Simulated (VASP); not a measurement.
**HfO2: relaxation of cell and atoms with BLYP+D3(BJ)**

The system is HfO2.

```xyz
6
Lattice="4.8135 0.0000 0.0000 0.0000 4.8135 0.0000 0.0000 0.0000 3.2054" Properties=species:S:1:pos:R:3 pbc="T T T"
Hf    0.0000    0.0000    0.0000
Hf    2.4068    2.4068    1.6027
O     0.9384    3.8751    1.6027
O     1.4683    1.4683    0.0000
O     3.3452    3.3452    0.0000
O     3.8751    0.9384    1.6027
```

```
Program                : VASP 6.6.1
Task                   : relaxation of cell and atoms
Functional             : BLYP
Dispersion             : D3(BJ)
Potentials or basis    : VASP PAW PBE potentials, release 64 (Hf_pv, O)
Cutoff                 : 600 eV
k mesh                 : 6 × 6 × 8
Occupations            : gaussian, width 0.01 eV
Spin                   : no spin polarisation
Dipole correction      : no
Further INCAR settings : ALGO = Normal; EDIFF = 1e-07; IBRION = 2; EDIFFG = -0.05; NSW = 80; ISIF = 3
```

```
Relaxed volume                        : 12.64 Å³/atom
Relaxed cell                          : a = 4.844 Å, b = 4.844 Å, c = 3.232 Å, α = 90.00°, β = 90.00°, γ = 90.00°
Space group after relaxing (to 0.1 Å) : P4_2/mnm (No. 136)
Energy gained by relaxing             : 4.1 meV/atom
Ionic steps                           : 3
Pressure after relaxing               : 0.0 GPa
Largest force after relaxing          : 0.015 eV/Å
Band gap on the k mesh                : 3.92 eV
Dispersion energy per atom            : -0.469 eV
```

Forces on the atoms (eV/Å):
```
Hf   0.000  0.000  0.000
Hf   0.000  0.000  0.000
O   -0.011  0.011  0.000
O    0.011  0.011  0.000
O   -0.011 -0.011  0.000
O    0.011 -0.011  0.000
```

Stress tensor (GPa, compression positive):
```
 0.20  0.00  0.00
 0.00  0.20  0.00
 0.00  0.00 -0.44
```

Step by step:
```tsv
step	energy change (eV)	largest force (eV/Å)	pressure (GPa)	volume (Å³)
1	0.0000	0.1162	5.02	74.27
2	0.0427	0.1965	-7.38	78.52
3	-0.0248	0.0154	-0.02	75.84
```

Final structure:
```yaml
crystal:
  lattice:
    - [4.84387, 0.00000, 0.00000]
    - [0.00000, 4.84387, 0.00000]
    - [0.00000, 0.00000, 3.23222]
  atoms:
    - { symbol: Hf, position: [0.00000, 0.00000, 0.00000] }
    - { symbol: Hf, position: [0.50000, 0.50000, 0.50000] }
    - { symbol: O, position: [0.19527, 0.80473, 0.50000] }
    - { symbol: O, position: [0.30473, 0.30473, 0.00000] }
    - { symbol: O, position: [0.69527, 0.69527, 0.00000] }
    - { symbol: O, position: [0.80473, 0.19527, 0.50000] }
```

Levels at points of the mesh, in eV from the valence-band top:
```
           k point  band 19  band 20  band 21  band 22  band 23  band 24  band 25  band 26
(0.00, 0.00, 0.00)    -0.75    -0.50    -0.50     0.00     3.92     4.10     5.10     5.48
(0.50, 0.00, 0.00)    -1.46    -1.46    -0.64    -0.64     4.55     4.55     6.08     6.08
(0.50, 0.50, 0.00)    -1.14    -1.14    -0.84    -0.84     4.15     4.15     5.54     5.54
(0.00, 0.00, 0.50)    -2.03    -2.03    -0.95    -0.95     5.50     5.50     5.99     6.00
(0.50, 0.00, 0.50)    -1.73    -1.73    -0.90    -0.90     4.15     4.15     6.19     6.19
(0.50, 0.50, 0.50)    -1.07    -1.07    -0.51    -0.51     5.04     5.04     5.79     5.79
```

Run time: 6.1 min on 1 thread of Oxide Virtual Turin-like Processor, with other jobs on the host, peak memory 0.25 GiB.

Caveat: the PAW data sets were made with another functional, which shifts forces and pressure a little; spin-orbit coupling is left out, which moves the levels of the heavy elements. A k mesh can miss the band edges.
